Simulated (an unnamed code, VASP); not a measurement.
**La: VASP beside the unnamed code**

```
La
1.0
    -2.12638    2.12638    2.12638
     2.12638   -2.12638    2.12638
     2.12638    2.12638   -2.12638
La
1
Cartesian
  0.0000 0.0000 0.0000
```

Alike in both runs: functional r2SCAN; k mesh 11 × 11 × 11; occupations fermi-dirac, width 0.1 eV; no spin polarisation.

The unnamed code relaxed the structure, and its values are those at the end. VASP's run is a single point on that final structure, the one shown.

|  | VASP | unnamed code |
| --- | --- | --- |
| version | VASP 6.6.1 | unnamed code |
| potentials or method | VASP PAW PBE potentials, release 64 (La) | plane waves (500 eV) with PAW, scalar-relativistic |
| plane-wave cutoff (eV) | 520 | 500 |
| valence electrons in the cell | 11 | 11 |

|  | VASP | unnamed code | unnamed code less VASP |
| --- | --- | --- | --- |
| pressure (GPa) | 0.0 | 0.0 | -0.04 |

VASP's potentials were made for PBE, not for r2SCAN. With one functional, cell and mesh, what is left measures potentials, basis and numerics.

Neither program's run includes spin-orbit coupling.

Run times:

- unnamed code: 15 s of wall time on 1 thread of an Intel Xeon Platinum 8259CL (Skylake/Cascade Lake), started by `dft run input.yaml --threads 1 --pin off --max-ram 3584MiB --backend cpu --events-out ev --progress --plain --runs-dir out`.

Each run was timed once on a host shared with other jobs, which can slow it. The unnamed code's time covers its whole relaxation, of 4 steps. The unnamed code was a development build.
